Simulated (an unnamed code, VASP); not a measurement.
**One calculation of CrO2, two programs**

Contents of INCAR:

```
  PREC = Accurate
  ENCUT = 700
  EDIFF = 1E-6
  ISMEAR = -1
  SIGMA = 0.05
  LREAL = F
  LASPH = T
  NELM = 200
  ALGO = Normal
  ISIF = 2
  LWAVE = F
  LCHARG = F
  ISPIN = 2
  MAGMOM = 4.5 0 0
  LORBIT = 11
  LMAXMIX = 4
  GGA = PE
  NBANDS = 24
  GGA_COMPAT = F
```

File KPOINTS:

```
Automatic mesh
0
Gamma
  10 10 10
```

Contents of POSCAR:

```
CrO2
1.0
    1.4899679969      0.8602334241      4.7899538005
   -1.4899679969      0.8602334241      4.7899538005
    0.0000000000     -1.7204668482      4.7899538005
Cr O
1 2
Direct
    0.5000000000      0.5000000000      0.5000000000
    0.2309180000      0.2309180000      0.2309180000
    0.7690820000      0.7690820000      0.7690820000
```

Contents of input.yaml:

```yaml
crystal:
  lattice:
    - [1.4899679969, 0.8602334241, 4.7899538005]
    - [-1.4899679969, 0.8602334241, 4.7899538005]
    - [0.0, -1.7204668482, 4.7899538005]
  atoms:
    - { symbol: Cr, position: [0.5, 0.5, 0.5], spin: 4.5 }
    - { symbol: O, position: [0.230918, 0.230918, 0.230918] }
    - { symbol: O, position: [0.769082, 0.769082, 0.769082] }
hamiltonian:
  xc: pbe
  pseudopotentials: { kind: paw }
magnetization:
  spin_polarized: true
kpoints:
  mp_grid: { grid: [10, 10, 10] }
scf:
  occupations: { method: fermi_dirac, width: 0.05 }
output:
  forces: true
  stress: true
  eigenvalues: true
  write_density: true
  write_potential: true
  elf: true
  volumetric_format: npy
```

Alike in both runs: task single point; functional PBE; k mesh 10 × 10 × 10; occupations fermi-dirac, width 0.05 eV; collinear spin.

```csv
,VASP,unnamed code
version,VASP 6.6.1,unnamed code
potentials or method,"VASP PAW PBE potentials, release 64 (Cr_sv, O)",unnamed-code PAW
plane-wave cutoff (eV),700,420
valence electrons in the cell,26,26
```

The unnamed code gave:

```
gap on the k mesh at the Fermi level (eV)                     : none
pressure (GPa)                                                : -8.1
traceless stress, the component that is largest in VASP (GPa) : 6.04
rms of the force components (eV/Å)                            : 0.158
net moment per atom (μB)                                      : 0.67
size of the moment on the site where the two differ most (μB) : 1.81
```

Task: What did VASP give for the same quantities?

Result: gap on the k mesh at the Fermi level (eV): none; pressure (GPa): -8.6; traceless stress, the component that is largest in VASP (GPa): 5.91; rms of the force components (eV/Å): 0.168; net moment per atom (μB): 0.67; size of the moment on the site where the two differ most (μB): 1.99.

Site moments also hang on the region over which each program counts them. Atom by atom the forces differ by 0.010 eV/Å (rms over components). A gap of «none» marks a metal or a gap that the smearing closes.

Time and hardware:

|  | VASP | unnamed code |
| --- | --- | --- |
| wall time | not given | 8.5 s |
| run on | 1 core | 2 threads |
| processor | Intel Xeon Platinum 8375C (Ice Lake) | Arm Neoverse V1 |
| launch command | `mpirun -np 1 vasp_std > vasp.out` | `dft run input.yaml --threads 2 --pin off --max-ram 5120MiB --backend cpu --events-out ev --progress --plain --runs-dir out` |

Each run was timed once on a shared host, so it is rough. A time includes anything else that the run computed. The unnamed code was a development build. These times show the scale of the cost.
